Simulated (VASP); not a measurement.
## Al3S4I: single point with PBE

Crystal: Al3S4I.

```
CELL_PARAMETERS angstrom
1.78397 1.02998 15.74981
-1.78397 1.02998 15.74981
0.00000 -2.05995 15.74981
ATOMIC_POSITIONS crystal
Al 0.23289 0.23289 0.23289
Al 0.50000 0.50000 0.50000
Al 0.76711 0.76711 0.76711
S 0.86211 0.86211 0.86211
S 0.13789 0.13789 0.13789
S 0.41173 0.41173 0.41173
S 0.58827 0.58827 0.58827
I 0.00000 0.00000 0.00000
```

The cell was generated, and may not be a known phase.

```yaml
Program: VASP 6.6.1
Task: single point
Functional: PBE
Potentials_or_basis: VASP PAW PBE potentials, release 64 (Al, S, I)
Cutoff: 520 eV
k_mesh: 4 × 4 × 4
Occupations: gaussian, width 0.15 eV
Spin: no spin polarisation
```

- Pressure: 0.1 GPa
- Largest force: 0.010 eV/Å
- Band gap on the k mesh: zero (bands 20 and 21 overlap by 1.30 eV)

Forces on the atoms (eV/Å):
```
Al   0.000  0.000  0.001
Al   0.000  0.000  0.000
Al   0.000  0.000 -0.001
S    0.000  0.000 -0.010
S    0.000  0.000  0.010
S    0.000  0.000  0.007
S    0.000  0.000 -0.007
I    0.000  0.000  0.000
```

Stress tensor (GPa, compression positive):
```
-0.18  0.00  0.00
 0.00 -0.18  0.00
 0.00  0.00  0.51
```

Levels at points of the mesh, in eV from the Fermi level:
| k point | band 16 | band 17 | band 18 | band 19 | band 20 | band 21 | band 22 | band 23 | band 24 | band 25 |
| --- | --- | --- | --- | --- | --- | --- | --- | --- | --- | --- |
| (0.00, 0.00, 0.00) | -2.68 | -2.68 | -1.92 | 0.84 | 0.84 | 0.88 | 1.37 | 2.34 | 2.44 | 2.81 |
| (0.50, 0.00, 0.00) | -3.40 | -3.16 | -2.87 | -1.64 | -1.17 | -0.46 | 0.08 | 2.07 | 2.23 | 2.51 |
| (0.50, 0.50, 0.00) | -3.34 | -3.16 | -2.91 | -1.47 | -1.37 | -0.46 | 0.13 | 2.06 | 2.27 | 2.43 |
| (0.50, 0.50, 0.50) | -2.68 | -2.49 | -2.41 | 0.84 | 0.84 | 0.98 | 1.36 | 2.37 | 2.38 | 2.81 |

Run time: 27 min on 1 thread of Intel(R) Xeon(R) 6975P-C (Granite Rapids), on a shared host, peak memory 2.6 GiB.

Caveat: the k points lie up to 0.51 Å⁻¹ apart, too coarse for converged energies and pressures of a metal; spin-orbit coupling is left out, which moves the levels of the heavy elements.
